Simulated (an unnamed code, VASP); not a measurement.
## MoS2: VASP beside the unnamed code

The input POSCAR:

```
MoS2
1.0
    3.1730199293      0.0000000000      0.0000000000
   -1.5865099647      2.7479158655      0.0000000000
    0.0000000000      0.0000000000     12.8089728380
Mo S
2 4
Direct
    0.3333333333      0.6666666667      0.2500000000
    0.6666666667      0.3333333333      0.7500000000
    0.6666666667      0.3333333333      0.3716437294
    0.6666666667      0.3333333333      0.1283562706
    0.3333333333      0.6666666667      0.8716437294
    0.3333333333      0.6666666667      0.6283562706
```

Contents of INCAR.step1:

```
PREC = Accurate
ENCUT = 520
ISMEAR = 0
SIGMA = 0.01
LREAL = F
LASPH = T
NELM = 60
NBANDS = 35
GGA = PE
ALGO = Normal
EDIFF = 1E-4
LWAVE = T
LCHARG = F
```

Contents of INCAR.step2:

```
PREC = Accurate
ENCUT = 520
EDIFF = 1E-6
ISMEAR = 0
SIGMA = 0.01
LREAL = F
LASPH = T
NELM = 60
ALGO = Normal
ISIF = 2
LWAVE = F
LCHARG = T
METAGGA = R2SCAN
LMIXTAU = T
LELF = T
LVHAR = T
NBANDS = 35
ISTART = 1
```

Contents of KPOINTS:

```
Automatic mesh
0
Gamma
  12 12 2
```

Input for the unnamed code:

```yaml
crystal:
  lattice:
    - [3.1730199293, 0.0, 0.0]
    - [-1.5865099647, 2.7479158655, 0.0]
    - [0.0, 0.0, 12.808972838]
  atoms:
    - { symbol: Mo, position: [0.3333333333, 0.6666666667, 0.25] }
    - { symbol: Mo, position: [0.6666666667, 0.3333333333, 0.75] }
    - { symbol: S, position: [0.6666666667, 0.3333333333, 0.3716437294] }
    - { symbol: S, position: [0.6666666667, 0.3333333333, 0.1283562706] }
    - { symbol: S, position: [0.3333333333, 0.6666666667, 0.8716437294] }
    - { symbol: S, position: [0.3333333333, 0.6666666667, 0.6283562706] }
kpoints:
  mp_grid: { grid: [12, 12, 2] }
  band_path:
    path:
      - [0.0, 0.0, 0.0]
      - [0.5, 0.0, 0.0]
      - [0.3333333333, 0.3333333333, 0.0]
      - [0.0, 0.0, 0.5]
      - [0.5, 0.0, 0.5]
      - [0.3333333333, 0.3333333333, 0.5]
      - [0.174479, 0.177083, 0.0]
    npoints: 1
hamiltonian:
  xc: r2scan
scf:
  occupations: { method: fixed }
  n_extra_bands: 5
output:
  forces: true
  stress: true
  eigenvalues: true
```

Change from the starting cell: uniaxial_z strain +3.0%.

Alike in both runs: task single point; functional r2SCAN; k mesh 12 × 12 × 2; no spin polarisation.

```csv
,VASP,unnamed code
version,VASP 6.6.1,unnamed code
potentials or method,"VASP PAW PBE potentials, release 64 (Mo_sv, S)","plane waves, PAW"
plane-wave cutoff (eV),520,500
occupations,"gaussian, width 0.01 eV",fixed
valence electrons in the cell,52,52
```

|  | VASP | unnamed code | unnamed code less VASP |
| --- | --- | --- | --- |
| gap on the k mesh at the Fermi level (eV) | 1.21 | 1.20 | -0.010 |
| pressure (GPa) | 0.6 | 0.6 | -0.05 |
| traceless stress, the component that is largest in VASP (GPa) | -0.73 | -0.67 | +0.058 |
| rms of the force components (eV/Å) | 0.023 | 0.025 | +0.0019 |

VASP's potentials were made for PBE, not for r2SCAN. Atom by atom the forces differ by 0.002 eV/Å (rms over components).

Cost of the runs:

- unnamed code: 6.4 s of wall time on 2 threads of an AMD EPYC 7R13 (Zen 3), started by `dft run input.yaml --threads 2 --pin off --max-ram 20275MiB --backend cpu --events-out ev --progress --plain --runs-dir out`.

Each run was timed once on a host shared with other jobs, which can slow it. A time includes anything else that the run computed. The unnamed code was a development build.
